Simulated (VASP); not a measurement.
# C (R-3m) in VASP: a series of runs

Runs on C. Level: PBE. Tasks: single point.

Everything below comes from runs of VASP 6.6.1. Logs are shortened: lines on timing, memory, paths and dates and some standing lists are left out, and cuts for length are marked.

### 1 The cell of the first run

It takes space group R-3m (No. 166, trigonal). Conventional cell: a = 2.417 Å, b = 2.417 Å, c = 26.036 Å, α = 90.00°, β = 90.00°, γ = 120.00°. Within 1.9 Å of C (site symmetry 3m) lie 3 C at 1.40 Å. C (site symmetry 3m) has 3 C at 1.40 Å within 1.9 Å.

### 2 Single point, PBE (biaxial strain in the a-b plane: -2.0 %, then relaxed in part)

File INCAR:

```
SYSTEM = C
ALGO = Normal
EDIFF = 1E-6
ENCUT = 520
GGA = PE
ISIF = 2
ISMEAR = 0
LASPH = .True.
LCHARG = .False.
LREAL = .False.
LWAVE = .False.
NBANDS = 36
NELM = 60
PREC = Accurate
SIGMA = 0.01
```

File KPOINTS:

```
k-points
0
Gamma
  18 18 2
  0 0 0
```

File POSCAR:

```
C
1.0
    2.4171859331      0.0000000000      0.0000000000
   -1.2085929666      2.0933444237      0.0000000000
    0.0000000000      0.0000000000     26.0357281684
C
12
Direct
    0.0000000000      0.0000000000      0.9174579243
    0.3333333333      0.6666666667      0.9174564763
    0.0000000000      0.0000000000      0.7492101904
    0.3333333333      0.6666666667      0.7492087424
    0.6666666667      0.3333333333      0.2507912576
    0.0000000000      0.0000000000      0.2507898096
    0.6666666667      0.3333333333      0.0825435237
    0.0000000000      0.0000000000      0.0825420757
    0.3333333333      0.6666666667      0.5841245909
    0.6666666667      0.3333333333      0.5841231429
    0.3333333333      0.6666666667      0.4158768571
    0.6666666667      0.3333333333      0.4158754091
```

Potentials or basis: VASP PAW PBE potentials, release 64 (C).

Launch:

```bash
cat potpaw_PBE.64/C/POTCAR > POTCAR
mpirun -np 1 vasp_std > vasp.out
```

OUTCAR:

```text
SYSTEM = C
   EDIFF = 1E-6
   ENCUT = 520
   GGA = PE
   ISIF = 2
   ISMEAR = 0
   LASPH = .True.
   LREAL = .False.
   NELM = 60
   PREC = Accurate

 ion  position               nearest neighbor table
   1  0.000  0.000  0.917-   2 1.40   2 1.40   2 1.40
   2  0.333  0.667  0.917-   1 1.40   1 1.40   1 1.40
   3  0.000  0.000  0.749-   4 1.40   4 1.40   4 1.40
   4  0.333  0.667  0.749-   3 1.40   3 1.40   3 1.40
   5  0.667  0.333  0.251-   6 1.40   6 1.40   6 1.40
   6  0.000  0.000  0.251-   5 1.40   5 1.40   5 1.40
   7  0.667  0.333  0.083-   8 1.40   8 1.40   8 1.40
   8  0.000  0.000  0.083-   7 1.40   7 1.40   7 1.40
   9  0.333  0.667  0.584-  10 1.40  10 1.40  10 1.40
  10  0.667  0.333  0.584-   9 1.40   9 1.40   9 1.40
  11  0.333  0.667  0.416-  12 1.40  12 1.40  12 1.40
  12  0.667  0.333  0.416-  11 1.40  11 1.40  11 1.40

  LATTYP: Found a hexagonal cell.
 ALAT       =     2.4171859331
 C/A-ratio  =    10.7710903873

  Lattice vectors:

 A1 = (   2.4171859331,   0.0000000000,   0.0000000000)
 A2 = (  -1.2085929666,   2.0933444237,   0.0000000000)
 A3 = (   0.0000000000,   0.0000000000,  26.0357281684)

Analysis of symmetry for initial positions (statically):
=====================================================================
 Subroutine PRICEL returns following result:

  LATTYP: Found a trigonal (rhomboedric) cell.
 ALAT       =     8.7900670269
 COS(alpha) =     0.9621900810

  Lattice vectors:

 A1 = (   1.2085929664,  -0.6977814745,  -8.6785760579)
 A2 = (  -1.2085929663,  -0.6977814747,  -8.6785760527)
 A3 = (  -0.0000000002,   1.3955629492,  -8.6785760579)

   3 primitive cells build up your supercell.

 Routine SETGRP: Setting up the symmetry group for a
 hexagonal supercell.

 Subroutine GETGRP returns: Found 12 space group operations
 (whereof 12 operations were pure point group operations)
 out of a pool of 24 trial point group operations.

The static configuration has the point symmetry D_3d.

Analysis of symmetry for dynamics (positions and initial velocities):
=====================================================================
 Subroutine PRICEL returns following result:

  LATTYP: Found a trigonal (rhomboedric) cell.
 ALAT       =     8.7900670269
 COS(alpha) =     0.9621900810

  Lattice vectors:

 A1 = (   1.2085929664,  -0.6977814745,  -8.6785760579)
 A2 = (  -1.2085929663,  -0.6977814747,  -8.6785760527)
 A3 = (  -0.0000000002,   1.3955629492,  -8.6785760579)

   3 primitive cells build up your supercell.

 Routine SETGRP: Setting up the symmetry group for a
 hexagonal supercell.

 Subroutine GETGRP returns: Found 12 space group operations
 (whereof 12 operations were pure point group operations)
 out of a pool of 24 trial point group operations.

The dynamic configuration has the point symmetry D_3d.

 Subroutine INISYM returns: Found 12 space group operations
 (whereof 12 operations are pure point group operations),
 and found     3 'primitive' translations

----------------------------------------------------------------------------------------

                                     Primitive cell

  volume of cell :      43.9136

  direct lattice vectors                    reciprocal lattice vectors
     1.208592966 -0.697781474 -8.678576058     0.413704211 -0.238852238 -0.038408759
    -1.208592966 -0.697781475 -8.678576053    -0.413704211 -0.238852238 -0.038408759
    -0.000000000  1.395562949 -8.678576058    -0.000000000  0.477704475 -0.038408759

  length of vectors
     8.790067027  8.790067022  8.790067027     0.479246073  0.479246073  0.479246073

  position of ions in fractional coordinates (direct lattice)
     0.082542076  0.082542076  0.082542076
     0.749210190  0.749210190  0.749210190
     0.250789810  0.250789810  0.250789810
     0.917457924  0.917457924  0.917457924

  ion indices of the primitive-cell ions
   primitive index   ion index
                 1           1
                 2           6
                 3           3
                 4           8

----------------------------------------------------------------------------------------

 KPOINTS: k-points

Automatic generation of k-mesh.
 Grid dimensions read from file:
 generate k-points for:   18   18    2

 Generating k-lattice:

  Cartesian coordinates                     Fractional coordinates (reciprocal lattice)
     0.022983567  0.013269569  0.000000000     0.055555556 -0.000000000  0.000000000
     0.000000000  0.026539138  0.000000000     0.000000000  0.055555556  0.000000000
     0.000000000  0.000000000  0.019204379     0.000000000  0.000000000  0.500000000

  Length of vectors
     0.026539138  0.026539138  0.019204379

  Shift w.r.t. Gamma in fractional coordinates (k-lattice)
     0.000000000  0.000000000  0.000000000

 Subroutine IBZKPT returns following result:
 ===========================================

 Found     74 irreducible k-points:

 Following reciprocal coordinates:
            Coordinates               Weight
  0.000000  0.000000  0.000000      1.000000
  0.055556  0.000000  0.000000      6.000000
  0.111111  0.000000  0.000000      6.000000
  0.166667  0.000000  0.000000      6.000000
  0.222222  0.000000  0.000000      6.000000
  0.277778  0.000000  0.000000      6.000000
[... 16 lines left out ...]
  0.333333  0.111111  0.000000     12.000000
  0.388889  0.111111  0.000000     12.000000
 [... further k-points ...]
   k-points           NKPTS =     74   k-points in BZ     NKDIM =     74   number of bands    NBANDS=     36
   number of dos      NEDOS =    301   number of ions     NIONS =     12
   total plane-waves  NPLWV =  63504
   dimension x,y,z NGX =    18 NGY =   18 NGZ =  196
   dimension x,y,z NGXF=    36 NGYF=   36 NGZF=  392
   ions per type =              12
   NGX,Y,Z   is equivalent  to a cutoff of  12.38, 12.38, 12.52 a.u.
   NGXF,Y,Z  is equivalent  to a cutoff of  24.76, 24.76, 25.03 a.u.
 SYSTEM =  C
   PREC   = accura    normal or accurate (medium, high low for compatibility)
   ISTART =      0    job   : 0-new  1-cont  2-samecut
   ICHARG =      2    charge: 1-file 2-atom 10-const
   ISPIN  =      1    spin polarized calculation?
   LNONCOLLINEAR =      F non collinear calculations
   LSORBIT =      F    spin-orbit coupling
   LASPH  =      T    aspherical Exc in radial PAW
   ENCUT  =  520.0 eV  38.22 Ry    6.18 a.u.   4.49  4.49 48.41*2*pi/ulx,y,z
   NELM   =     60;   NELMIN=  2; NELMDL= -5     # of ELM steps
   EDIFF  = 0.1E-05   stopping-criterion for ELM
   LREAL  =      F    real-space projection
   EDIFFG = 0.1E-04   stopping-criterion for IOM
   NSW    =      0    number of steps for IOM
   IBRION =     -1    ionic relax: 0-MD 1-quasi-New 2-CG
   NFREE  =      0    steps in history (QN), initial steepest desc. (CG)
   ISIF   =      2    stress and relaxation
   ISYM   =      2    0-nonsym 1-usesym 2-fastsym
   POTIM  = 0.5000    time-step for ionic-motion
   TEBEG  =    0.0;   TEEND  =   0.0 temperature during run
   PSTRESS=    0.0 pullay stress
   NELECT =      48.0000    total number of electrons
   NUPDOWN=      -1.0000    fix difference up-down
   EMIN   =  10.00;   EMAX   =-10.00  energy-range for DOS
   EFERMI =   0.00;   METHOD = LEGACY
   ISMEAR =     0;   SIGMA  =   0.01  broadening in eV -4-tet -1-fermi 0-gaus
   EFERMI_NEDOS =   21; number of points for ismear=-14 and -15
   IALGO  =     38    algorithm
   IMIX   =      4    mixing-type and parameters
     AMIX     =   0.40;   BMIX     =  1.00
     AMIX_MAG =   1.60;   BMIX_MAG =  1.00
  volume/ion in A,a.u.               =      10.98        74.09
  Fermi-wavevector in a.u.,A,eV,Ry     =   1.169271  2.209601 18.601805  1.367194
  Thomas-Fermi vector in A             =   2.305746
   LORBIT       =      0    0 simple, 1 ext, 2 COOP (PROOUT), +10 PAW based schemes
   GGA     = PE    functional components
   LHFCALC =     F    Hartree Fock is set to
   AEXX    =    0.0000 exact exchange contribution
   IVDW    =     0    specifies the selected vdW correction
   LEPSILON=     F    determine dielectric tensor
   LRPA    =     F    only Hartree local field effects (RPA)
 non-spin polarized calculation
 Gauss-broadening in eV      SIGMA  =   0.01
  energy-cutoff  :      520.00
  volume of cell :      131.74
 maximum number of plane-waves:      3612
 NGX is ok and might be reduce to    18

 number of electron      48.0000001 magnetization

 Free energy of the ion-electron system (eV)
  ---------------------------------------------------
  ext. energy  EPLUGINS =         0.00000000
  ---------------------------------------------------
  free energy    TOTEN  =      -110.34371377 eV

  energy without entropy =     -110.34371373  energy(sigma->0) =     -110.34371375

 E-fermi :   2.9961     XC(G=0):  -8.7071

 val. band max:        2.9668694135   @ k =   0.3333   0.3333   0.5000
 cond. band min:       3.0253362316   @ k =   0.3333   0.3333   0.5000
 fundamental gap:      0.0584668181
 Fermi energy:         2.9961057998

 k-point     1 :       0.0000    0.0000    0.0000
  band No.  band energies     occupation
      1     -17.0252      2.00000
      2     -17.0181      2.00000
      3     -17.0181      2.00000
      4     -17.0035      2.00000
      5     -17.0035      2.00000
      6     -16.9964      2.00000
[... 28 lines left out ...]
     35      11.7049      0.00000
     36      11.7057      0.00000

 k-point     2 :       0.0556    0.0000    0.0000
  band No.  band energies     occupation
      1     -16.9495      2.00000
      2     -16.9425      2.00000
      3     -16.9425      2.00000
      4     -16.9280      2.00000
      5     -16.9280      2.00000
      6     -16.9209      2.00000
[... 28 lines left out ...]
     35      11.7564      0.00000
     36      11.7915      0.00000

 k-point     3 :       0.1111    0.0000    0.0000
  band No.  band energies     occupation
      1     -16.7230      2.00000
      2     -16.7161      2.00000
      3     -16.7161      2.00000
      4     -16.7018      2.00000
      5     -16.7018      2.00000
      6     -16.6948      2.00000
[... 28 lines left out ...]
     35      11.8145      0.00000
     36      11.8147      0.00000

 k-point     4 :       0.1667    0.0000    0.0000
  band No.  band energies     occupation
      1     -16.3466      2.00000
      2     -16.3399      2.00000
      3     -16.3399      2.00000
      4     -16.3261      2.00000
      5     -16.3261      2.00000
      6     -16.3193      2.00000
[... 28 lines left out ...]
     35      11.7949      0.00000
     36      11.7959      0.00000

 k-point     5 :       0.2222    0.0000    0.0000
  band No.  band energies     occupation
      1     -15.8221      2.00000
      2     -15.8157      2.00000
      3     -15.8157      2.00000
      4     -15.8026      2.00000
      5     -15.8026      2.00000
      6     -15.7961      2.00000
[... 655 lines left out ...]
 k-point    22 :       0.2778    0.1111    0.0000
  band No.  band energies     occupation
      1     -14.1250      2.00000
      2     -14.1195      2.00000
      3     -14.1195      2.00000
      4     -14.1083      2.00000
      5     -14.1083      2.00000
      6     -14.1027      2.00000
[... 28 lines left out ...]
     35      11.4635      0.00000
     36      12.5063      0.00000

 k-point    23 :       0.3333    0.1111    0.0000
  band No.  band energies     occupation
      1     -13.1880      2.00000
      2     -13.1830      2.00000
      3     -13.1830      2.00000
      4     -13.1728      2.00000
      5     -13.1727      2.00000
      6     -13.1677      2.00000
[... 28 lines left out ...]
     35      12.3221      0.00000
     36      12.3698      0.00000

 k-point    24 :       0.3889    0.1111    0.0000
  band No.  band energies     occupation
      1     -12.1448      2.00000
      2     -12.1404      2.00000
      3     -12.1402      2.00000
      4     -12.1313      2.00000
      5     -12.1311      2.00000
      6     -12.1267      2.00000
[... 28 lines left out ...]
     35      12.2730      0.00000
     36      12.2897      0.00000

 [... further k-points ...]
[... 5 lines left out ...]
  --------------------------------------------------------------------------------------
  -------------------------------------------------------------------------------------
  Total       17.8203231     17.8203231     -0.0540179     -0.0000000      0.0000000     -0.0000000
  in kB      216.7233375    216.7233375     -0.6569429     -0.0000000      0.0000000     -0.0000000
  external PRESSURE =     144.2632441 kB  Pullay stress =       0.0000000 kB

 VOLUME and BASIS-vectors are now :
 -----------------------------------------------------------------------------
  energy-cutoff  :      520.00
  volume of cell :      131.74
      direct lattice vectors                 reciprocal lattice vectors
     2.417185933  0.000000000  0.000000000     0.413704211  0.238852238  0.000000000
    -1.208592967  2.093344424  0.000000000     0.000000000  0.477704476  0.000000000
     0.000000000  0.000000000 26.035728168     0.000000000  0.000000000  0.038408759

 POSITION                                       TOTAL-FORCE (eV/Angst)
 -----------------------------------------------------------------------------------
      0.00000      0.00000     23.88669        -0.000000     -0.000000     -0.000070
     -0.00000      1.39556     23.88665        -0.000000      0.000000     -0.000079
      0.00000      0.00000     19.50623         0.000000     -0.000000      0.000079
     -0.00000      1.39556     19.50620         0.000000      0.000000      0.000070
      1.20859      0.69778      6.52953         0.000000     -0.000000     -0.000070
      0.00000      0.00000      6.52950        -0.000000     -0.000000     -0.000079
      1.20859      0.69778      2.14908         0.000000      0.000000      0.000079
      0.00000      0.00000      2.14904         0.000000      0.000000      0.000070
     -0.00000      1.39556     15.20811        -0.000000     -0.000000     -0.000070
      1.20859      0.69778     15.20807         0.000000     -0.000000     -0.000079
     -0.00000      1.39556     10.82766         0.000000     -0.000000      0.000079
      1.20859      0.69778     10.82762        -0.000000      0.000000      0.000070
 -----------------------------------------------------------------------------------
    total drift:                               -0.000000     -0.000000      0.000000

  FREE ENERGIE OF THE ION-ELECTRON SYSTEM (eV)
  ---------------------------------------------------
  free  energy   TOTEN  =      -110.3437137671 eV

  energy  without entropy=     -110.3437137266  energy(sigma->0) =     -110.34371375
```

Run time: 4.8 min. Hardware: 1 thread of Intel Xeon Platinum 8488C (Sapphire Rapids), shared host; peak memory 0.37 GiB.

What came out:

```
Free energy : -110.3437 eV
Pressure    : 14.4 GPa
```

Caveat: the cell differs from its parent crystal (biaxial strain in the a-b plane: -2.0 %, then relaxed in part); the stress differs along the axes, from -0 to 22 GPa; this functional lacks dispersion, which binds layers or chains, so the pressure and a relaxed spacing across them are unreliable.

### 3 Single point, PBE (biaxial strain in the a-b plane: -1.0 %)

Changes to INCAR since step 2:

```diff
@@ -12,3 +12,3 @@
 NBANDS = 36
-NELM = 60
+NELM = 80
 PREC = Accurate
```

KPOINTS is that of step 2.

File POSCAR:

```
C
1.0
    2.4418510957      0.0000000000      0.0000000000
   -1.2209255478      2.1147050811      0.0000000000
    0.0000000000      0.0000000000     25.8813661437
C
12
Direct
    0.0000000000      0.0000000000      0.9175620076
    0.3333333333      0.6666666667      0.9175586021
    0.0000000000      0.0000000000      0.7491080646
    0.3333333333      0.6666666667      0.7491046590
    0.6666666667      0.3333333333      0.2508953410
    0.0000000000      0.0000000000      0.2508919354
    0.6666666667      0.3333333333      0.0824413979
    0.0000000000      0.0000000000      0.0824379924
    0.3333333333      0.6666666667      0.5842286743
    0.6666666667      0.3333333333      0.5842252687
    0.3333333333      0.6666666667      0.4157747313
    0.6666666667      0.3333333333      0.4157713257
```

Potentials or basis: VASP PAW PBE potentials, release 64 (C).

Launch:

```bash
cat potpaw_PBE.64/C/POTCAR > POTCAR
mpirun -np 1 vasp_std > vasp.out
```

Wall time 6.6 min (1 thread of Intel Xeon Platinum 8488C (Sapphire Rapids), shared host); peak memory 0.37 GiB.

Results (log left out):

| Quantity | Value |
| --- | --- |
| Free energy | -110.6158 eV |
| Pressure | 7.1 GPa |

Stress tensor (GPa, compression positive):
```
10.67  0.00  0.00
 0.00 10.67  0.00
 0.00  0.00 -0.04
```

Caveat: the cell differs from its parent crystal (biaxial strain in the a-b plane: -1.0 %); the stress differs along the axes, from -0 to 11 GPa; this functional lacks dispersion, which binds layers or chains, so the pressure and a relaxed spacing across them are unreliable.
